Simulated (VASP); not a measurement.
Write the native input for VASP 6.6.1 that does the following.

| Item | Value |
| --- | --- |
| Task | single point |
| Functional | r2SCAN |
| Potentials or basis | VASP PAW PBE potentials, release 64 (Si, C) |
| Cutoff | 660 eV |
| k mesh | 12 × 12 × 2 |
| Occupations | gaussian, width 0.02 eV |
| Spin | no spin polarisation |
| Dipole correction | no |
| Further INCAR settings | ALGO = Normal; EDIFF = 1e-06; NBANDS = 36 |

The system is SiC.

```xyz
12
Lattice="3.0785 0.0000 0.0000 -1.5392 2.6660 0.0000 0.0000 0.0000 15.1069" Properties=species:S:1:pos:R:3 pbc="T T T"
Si    0.0000    1.7774   12.5838
Si    1.5392    0.8887    5.0304
Si    1.5392    0.8887   10.0688
Si    0.0000    1.7774    2.5153
Si    0.0000    0.0000    7.5493
Si    0.0000    0.0000   15.1027
C     0.0000    0.0000   13.2090
C     0.0000    0.0000    5.6555
C     0.0000    1.7774   10.6956
C     1.5392    0.8887    3.1422
C     1.5392    0.8887    8.1808
C     0.0000    1.7774    0.6274
```

The input as run:

POSCAR

```
SiC
1.0
    3.0784702856      0.0000000000      0.0000000000
   -1.5392351428      2.6660334721      0.0000000000
    0.0000000000      0.0000000000     15.1069148535
Si C
6 6
Direct
    0.3333333333      0.6666666667      0.8329860531
    0.6666666667      0.3333333333      0.3329860531
    0.6666666667      0.3333333333      0.6665012664
    0.3333333333      0.6666666667      0.1665012664
    0.0000000000      0.0000000000      0.4997218511
    0.0000000000      0.0000000000      0.9997218511
    0.0000000000      0.0000000000      0.8743670465
    0.0000000000      0.0000000000      0.3743670465
    0.3333333333      0.6666666667      0.7079969692
    0.6666666667      0.3333333333      0.2079969692
    0.6666666667      0.3333333333      0.5415278137
    0.3333333333      0.6666666667      0.0415278137
```

INCAR.step1

```
PREC = Accurate
ENCUT = 660
ISMEAR = 0
SIGMA = 0.02
LREAL = False
LASPH = True
NELM = 120
NBANDS = 36
GGA = PE
ALGO = Normal
EDIFF = 1E-5
LWAVE = True
LCHARG = False
GGA_COMPAT = False
```

INCAR.step2

```
PREC = Accurate
ENCUT = 660
EDIFF = 1E-6
ISMEAR = 0
SIGMA = 0.02
LREAL = False
LASPH = True
NELM = 120
ALGO = Normal
ISIF = 2
LWAVE = False
LCHARG = False
METAGGA = R2SCAN
LMIXTAU = True
NBANDS = 36
ISTART = 1
GGA_COMPAT = False
```

KPOINTS

```
regular mesh
0
Gamma
  12 12 2
```

Potentials or basis: VASP PAW PBE potentials, release 64 (Si, C).

The run is started by

```console
$ cat potpaw_PBE.64/Si/POTCAR potpaw_PBE.64/C/POTCAR > POTCAR
$ cp INCAR.step1 INCAR
$ mpirun -np 1 vasp_std > vasp.out
$ cp INCAR.step2 INCAR
$ mpirun -np 1 vasp_std > vasp.out
```

Results of the run:

| Item | Value |
| --- | --- |
| Pressure | -0.4 GPa |
| Band gap on the k mesh | 2.40 eV (least direct gap 3.56 eV) |

Caveat: the PAW data sets were made with another functional, which shifts forces and pressure a little.

It took 27 min on 1 thread of Oxide Virtual Turin-like Processor, on a shared host, peak memory 0.41 GiB.
